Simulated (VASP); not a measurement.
## Ga2As2C: single point with PBE

Ga2As2C, a slab with vacuum:

```xyz
5
Lattice="4.0630 0.0000 0.0000 0.0000 4.0630 0.0000 0.0000 0.0000 21.3905" Properties=species:S:1:pos:R:3 pbc="T T T"
As    0.0000    2.0315    4.0000
As    2.0315    0.0000    6.9836
Ga    2.0315    2.0315    5.4365
Ga    0.0000    0.0000    8.3905
C     2.0315    0.0000   10.9205
```

| Quantity | Value |
| --- | --- |
| Program | VASP 6.6.1 |
| Task | single point |
| Functional | PBE |
| Potentials or basis | VASP PAW PBE potentials, release 64 (As, Ga_d, C) |
| Cutoff | 520 eV |
| k mesh | 7 × 7 × 1 |
| Occupations | gaussian, width 0.05 eV |
| Spin | collinear spin |
| Starting moments | [0.0, 0.0, 0.0, 0.0, 2.0] μB |

* Largest force: 0.929 eV/Å
* Net moment: 1.86 μB per cell
* Site moments: As +0.04, -0.01; Ga +0.00, -0.06; C +0.90 μB
* Valence electrons inside the program's atomic spheres: As 2.65, 2.77; Ga 11.60, 11.47; C 1.99

Forces on the atoms (eV/Å):
```
As   0.000  0.000  0.328
As   0.000  0.000 -0.086
Ga   0.000  0.000 -0.282
Ga   0.000  0.000  0.929
C    0.000  0.000 -0.888
```

Levels at points of the mesh, in eV from the Fermi level:
Spin up:
| k point | band 18 | band 19 | band 20 | band 21 | band 22 | band 23 | band 24 | band 25 |
| --- | --- | --- | --- | --- | --- | --- | --- | --- |
| (0.00, 0.00, 0.00) | -0.46 | -0.39 | 0.05 | 0.33 | 0.81 | 0.86 | 2.24 | 2.69 |
Spin down:
| k point | band 15 | band 16 | band 17 | band 18 | band 19 | band 20 | band 21 | band 22 | band 23 | band 24 |
| --- | --- | --- | --- | --- | --- | --- | --- | --- | --- | --- |
| (0.00, 0.00, 0.00) | -2.38 | -1.79 | -1.45 | -0.37 | 0.60 | 0.90 | 1.72 | 1.87 | 2.33 | 2.69 |

Run time: 19 min on 1 thread of Intel Xeon 8481C (shared host), peak memory 0.67 GiB.
